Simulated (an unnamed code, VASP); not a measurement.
**Sr: VASP beside the unnamed code**

Contents of POSCAR:

```
Sr
1.0
   -2.4783257500      2.4783257500      2.4783257500
    2.4783257500     -2.4783257500      2.4783257500
    2.4783257500      2.4783257500     -2.4783257500
Sr
1
Direct
    0.0000000000      0.0000000000      0.0000000000
```

File INCAR.step1:

```
PREC = Accurate
ENCUT = 520
ISMEAR = -4
SIGMA = 0.1
LREAL = F
LASPH = T
NELM = 80
NBANDS = 11
GGA = PE
ALGO = Normal
EDIFF = 1E-4
LWAVE = T
LCHARG = F
```

The input INCAR.step2:

```
PREC = Accurate
ENCUT = 520
EDIFF = 1E-7
ISMEAR = -4
SIGMA = 0.1
LREAL = F
LASPH = T
NELM = 80
ALGO = Normal
ISIF = 2
LWAVE = F
LCHARG = T
METAGGA = R2SCAN
LMIXTAU = T
LELF = T
LVHAR = T
NBANDS = 11
ISTART = 1
```

Contents of KPOINTS:

```
Automatic mesh
0
Gamma
  12 12 12
```

Input for the unnamed code:

```yaml
crystal:
  lattice:
    - [-2.47832575, 2.47832575, 2.47832575]
    - [2.47832575, -2.47832575, 2.47832575]
    - [2.47832575, 2.47832575, -2.47832575]
  atoms:
    - { symbol: Sr, position: [0.0, 0.0, 0.0] }
basis:
  ecutwfc: 500
  precision: f64
kpoints:
  mp_grid: { grid: [12, 12, 12] }
hamiltonian:
  xc: r2scan
scf:
  occupations: { method: tetrahedron_uncorrected }
  eigensolver: { kind: davidson }
output:
  forces: true
  eigenvalues: true
  stress: true
```

Alike in both runs: task single point; functional r2SCAN; k mesh 12 × 12 × 12; no spin polarisation.

|  | VASP | unnamed code |
| --- | --- | --- |
| version | VASP 6.6.1 | unnamed code |
| potentials or method | VASP PAW PBE potentials, release 64 (Sr_sv) | scalar-relativistic, plane waves, PAW |
| plane-wave cutoff (eV) | 520 | 500 |
| occupations | tetrahedron | tetrahedron-uncorrected |
| valence electrons in the cell | 10 | 10 |

```csv
,VASP,unnamed code,unnamed code less VASP
gap on the k mesh at the Fermi level (eV),none,none,-
pressure (GPa),-0.9,-0.9,-0.01
```

VASP's potentials were made for PBE, not for r2SCAN. A gap of «none» marks a metal or a gap that the smearing closes. The unnamed code's warnings: band table not solved further.

How long it took:

- unnamed code: 6.5 s of wall time on 1 thread (processor not recorded), started by `dft run input.yaml --threads 1 --pin off --max-ram 1331MiB --backend cpu --events-out ev --progress --plain --runs-dir out`.

Each time is that of a single run on a host shared with other jobs, which can slow it. A time includes anything else that the run computed. The unnamed code was a development build.
